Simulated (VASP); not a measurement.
# Ir (R-3m) in VASP: single point with PBE

Aim: the single point of Ir with PBE.

All numbers are computed with VASP 6.6.1; they aren't measurements. Logs are shortened: lines on timing, memory, paths and dates and some standing lists are left out, and cuts for length are marked.

## Step 1: The cell of the first run

The structure is trigonal, space group R-3m (No. 166). Conventional cell: a = 6.279 Å, b = 6.279 Å, c = 16.061 Å, α = 90.00°, β = 90.00°, γ = 120.00°. Ir (site symmetry m) has 6 Ir at 2.13 to 2.31 Å within 2.8 Å. Ir (site symmetry m) has 7 Ir at 2.28 to 2.57 Å within 3.0 Å.

## Step 2: Single point, PBE

INCAR

```
PREC = Accurate ; ENCUT = 560
EDIFF = 1E-6 ; ISMEAR = 0
SIGMA = 0.1 ; LREAL = False
LASPH = True ; NELM = 120
ALGO = Normal ; ISIF = 2
LWAVE = False ; LCHARG = False
GGA = PE ; NBANDS = 114
GGA_COMPAT = False
```

KPOINTS

```
regular mesh
0
Gamma
  6 6 6
```

POSCAR

```
Ir
1.0
    3.1392882422      1.8124689117      5.3537489552
   -3.1392882422      1.8124689117      5.3537489552
    0.0000000000     -3.6249378233      5.3537489552
Ir
12
Direct
    0.0101900000      0.6536100000      0.0101900000
    0.0101900000      0.0101900000      0.6536100000
    0.6536100000      0.0101900000      0.0101900000
    0.9898100000      0.3463900000      0.9898100000
    0.3463900000      0.9898100000      0.9898100000
    0.9898100000      0.9898100000      0.3463900000
    0.2211800000      0.6306000000      0.2211800000
    0.2211800000      0.2211800000      0.6306000000
    0.6306000000      0.2211800000      0.2211800000
    0.7788200000      0.3694000000      0.7788200000
    0.3694000000      0.7788200000      0.7788200000
    0.7788200000      0.7788200000      0.3694000000
```

Potentials or basis: VASP PAW PBE potentials, release 64 (Ir_sv_GW).

Launch:

```sh
$ cat potpaw_PBE.64/Ir_sv_GW/POTCAR > POTCAR
$ mpirun -np 1 vasp_std > vasp.out
```

OUTCAR:

```text
PREC = Accurate
   ENCUT = 560
   EDIFF = 1E-6
   ISMEAR = 0
   LREAL = False
   LASPH = True
   NELM = 120
   ISIF = 2
   GGA = PE

 ion  position               nearest neighbor table
   1  0.010  0.654  0.010-   4 2.13   2 2.24   3 2.24   7 2.30  12 2.31  11 2.31
   2  0.010  0.010  0.654-   6 2.13   3 2.24   1 2.24   8 2.30  10 2.31  11 2.31
   3  0.654  0.010  0.010-   5 2.13   2 2.24   1 2.24   9 2.30  12 2.31  10 2.31
   4  0.990  0.346  0.990-   1 2.13   6 2.24   5 2.24  10 2.30   8 2.31   9 2.31
   5  0.346  0.990  0.990-   3 2.13   6 2.24   4 2.24  11 2.30   8 2.31   7 2.31
   6  0.990  0.990  0.346-   2 2.13   4 2.24   5 2.24  12 2.30   9 2.31   7 2.31
   7  0.221  0.631  0.221-  11 2.28  12 2.28   1 2.30   5 2.31   6 2.31   8 2.57   9 2.57
   8  0.221  0.221  0.631-  10 2.28  11 2.28   2 2.30   4 2.31   5 2.31   7 2.57   9 2.57
   9  0.631  0.221  0.221-  10 2.28  12 2.28   3 2.30   4 2.31   6 2.31   8 2.57   7 2.57
  10  0.779  0.369  0.779-   9 2.28   8 2.28   4 2.30   3 2.31   2 2.31  12 2.57  11 2.57
  11  0.369  0.779  0.779-   7 2.28   8 2.28   5 2.30   1 2.31   2 2.31  12 2.57  10 2.57
  12  0.779  0.779  0.369-   7 2.28   9 2.28   6 2.30   3 2.31   1 2.31  10 2.57  11 2.57

  LATTYP: Found a trigonal (rhomboedric) cell.
 ALAT       =     6.4655086497
 COS(alpha) =     0.5284942553

  Lattice vectors:

 A1 = (   3.1392882422,   1.8124689117,   5.3537489552)
 A2 = (  -3.1392882422,   1.8124689117,   5.3537489552)
 A3 = (   0.0000000000,  -3.6249378233,   5.3537489552)

Analysis of symmetry for initial positions (statically):
=====================================================================
 Subroutine PRICEL returns:
 Original cell was already a primitive cell.

 Routine SETGRP: Setting up the symmetry group for a
 trigonal (rhombohedral) supercell.

 Subroutine GETGRP returns: Found 12 space group operations
 (whereof 12 operations were pure point group operations)
 out of a pool of 12 trial point group operations.

The static configuration has the point symmetry D_3d.

Analysis of symmetry for dynamics (positions and initial velocities):
=====================================================================
 Subroutine PRICEL returns:
 Original cell was already a primitive cell.

 Routine SETGRP: Setting up the symmetry group for a
 trigonal (rhombohedral) supercell.

 Subroutine GETGRP returns: Found 12 space group operations
 (whereof 12 operations were pure point group operations)
 out of a pool of 12 trial point group operations.

[... 132 lines left out ...]
   NUPDOWN=      -1.0000    fix difference up-down
   EMIN   =  10.00;   EMAX   =-10.00  energy-range for DOS
   EFERMI =   0.00;   METHOD = LEGACY
   ISMEAR =     0;   SIGMA  =   0.10  broadening in eV -4-tet -1-fermi 0-gaus
   EFERMI_NEDOS =   21; number of points for ismear=-14 and -15
   IALGO  =     38    algorithm
   IMIX   =      4    mixing-type and parameters
     AMIX     =   0.40;   BMIX     =  1.00
     AMIX_MAG =   1.60;   BMIX_MAG =  1.00
  volume/ion in A,a.u.               =      15.23       102.78
  Fermi-wavevector in a.u.,A,eV,Ry     =   1.698170  3.209076 39.236237  2.883782
  Thomas-Fermi vector in A             =   2.778718
   LORBIT       =      0    0 simple, 1 ext, 2 COOP (PROOUT), +10 PAW based schemes
   GGA     = PE    functional components
   LHFCALC =     F    Hartree Fock is set to
   AEXX    =    0.0000 exact exchange contribution
   IVDW    =     0    specifies the selected vdW correction
   LEPSILON=     F    determine dielectric tensor
   LRPA    =     F    only Hartree local field effects (RPA)
 non-spin polarized calculation
 Gauss-broadening in eV      SIGMA  =   0.10
  energy-cutoff  :      560.00
  volume of cell :      182.77
 maximum number of plane-waves:      5517
 NGX is ok and might be reduce to    50

 number of electron     204.0000000 magnetization

 Free energy of the ion-electron system (eV)
  ---------------------------------------------------
  ext. energy  EPLUGINS =         0.00000000
  ---------------------------------------------------
  free energy    TOTEN  =       -77.90866029 eV

  energy without entropy =      -77.84388513  energy(sigma->0) =      -77.87627271

 E-fermi :  11.9005     XC(G=0): -13.4857

 val. band max:       11.8970158527   @ k =   0.5000   0.5000   0.3333
 cond. band min:      11.9011402739   @ k =   0.5000   0.5000   0.0000
 fundamental gap:      0.0041244212
 Fermi energy:        11.9005288780

 k-point     1 :       0.0000    0.0000    0.0000
  band No.  band energies     occupation
      1     -82.3064      2.00000
      2     -82.0914      2.00000
      3     -82.0914      2.00000
      4     -82.0775      2.00000
      5     -81.8975      2.00000
      6     -81.8975      2.00000
[... 2797 lines left out ...]
    113      13.9625      0.00000
    114      14.0133      0.00000

 [... further k-points ...]

------------------------ aborting loop because EDIFF is reached ----------------------------------------

  FORCE on cell =-STRESS in cart. coord.  units (eV):
  Direction    XX          YY          ZZ          XY          YZ          ZX
  --------------------------------------------------------------------------------------
  -------------------------------------------------------------------------------------
  Total      155.9138042    155.9138042    172.0165412      0.0000000      0.0000000     -0.0000000
  in kB     1366.7344397   1366.7344397   1507.8904155      0.0000000      0.0000000     -0.0000000
  external PRESSURE =    1413.7864316 kB  Pullay stress =       0.0000000 kB

 VOLUME and BASIS-vectors are now :
 -----------------------------------------------------------------------------
  energy-cutoff  :      560.00
  volume of cell :      182.77
      direct lattice vectors                 reciprocal lattice vectors
     3.139288242  1.812468912  5.353748955     0.159271772  0.091955600  0.062261667
    -3.139288242  1.812468912  5.353748955    -0.159271772  0.091955600  0.062261667
     0.000000000 -3.624937823  5.353748955     0.000000000 -0.183911200  0.062261667

 POSITION                                       TOTAL-FORCE (eV/Angst)
 -----------------------------------------------------------------------------------
     -2.01988      1.16618      3.60837         6.326348     -3.652519     -4.421002
      0.00000     -2.33236      3.60837         0.000000      7.305037     -4.421002
      2.01988      1.16618      3.60837        -6.326348     -3.652519     -4.421002
      2.01988     -1.16618     12.45287        -6.326348      3.652519      4.421002
     -2.01988     -1.16618     12.45287         6.326348      3.652519      4.421002
      0.00000      2.33236     12.45287         0.000000     -7.305037      4.421002
     -1.28529      0.74206      5.74436        11.721358     -6.767329      3.006166
      0.00000     -1.48412      5.74436         0.000000     13.534659      3.006166
      1.28529      0.74206      5.74436       -11.721358     -6.767329      3.006166
      1.28529     -0.74206     10.31689       -11.721358      6.767329     -3.006166
     -1.28529     -0.74206     10.31689        11.721358      6.767329     -3.006166
      0.00000      1.48412     10.31689         0.000000    -13.534659     -3.006166
 -----------------------------------------------------------------------------------
    total drift:                               -0.000000     -0.000000      0.000000

  FREE ENERGIE OF THE ION-ELECTRON SYSTEM (eV)
  ---------------------------------------------------
  free  energy   TOTEN  =       -77.9086602918 eV

  energy  without entropy=      -77.8438851256  energy(sigma->0) =      -77.87627271
```

Wall time 15 min (1 thread of Intel Xeon Platinum 8488C (Sapphire Rapids), shared host); peak memory 0.64 GiB.

What came out:

```
Free energy            : -77.9087 eV
Pressure               : 141.4 GPa
Largest force          : 13.864 eV/Å
Band gap on the k mesh : zero (bands 102 and 103 overlap by 0.49 eV)
```

Forces on the atoms (eV/Å):
```
Ir    6.326  -3.653  -4.421
Ir    0.000   7.305  -4.421
Ir   -6.326  -3.653  -4.421
Ir   -6.326   3.653   4.421
Ir    6.326   3.653   4.421
Ir    0.000  -7.305   4.421
Ir   11.721  -6.767   3.006
Ir    0.000  13.535   3.006
Ir  -11.721  -6.767   3.006
Ir  -11.721   6.767  -3.006
Ir   11.721   6.767  -3.006
Ir    0.000 -13.535  -3.006
```

Levels at points of the mesh, in eV from the Fermi level:
```
           k point  band 99  band 100  band 101  band 102  band 103  band 104  band 105  band 106
(0.00, 0.00, 0.00)    -0.31     -0.28     -0.09      0.04      0.51      0.70      0.70      0.99
(0.50, 0.00, 0.00)    -0.44     -0.11      0.02      0.03      0.12      0.17      0.23      0.81
(0.50, 0.50, 0.00)    -0.66     -0.42     -0.40      0.00      0.02      0.03      0.47      0.73
(0.50, 0.50, 0.50)    -1.02     -0.27     -0.27     -0.07     -0.07      0.09      0.15      0.15
```

Caveat: the stress differs along the axes, from 137 to 151 GPa; spin-orbit coupling is left out, which moves the levels of the heavy elements; forces of over 1 eV/Å act on the atoms, so gaps and moduli don't describe the material at rest.
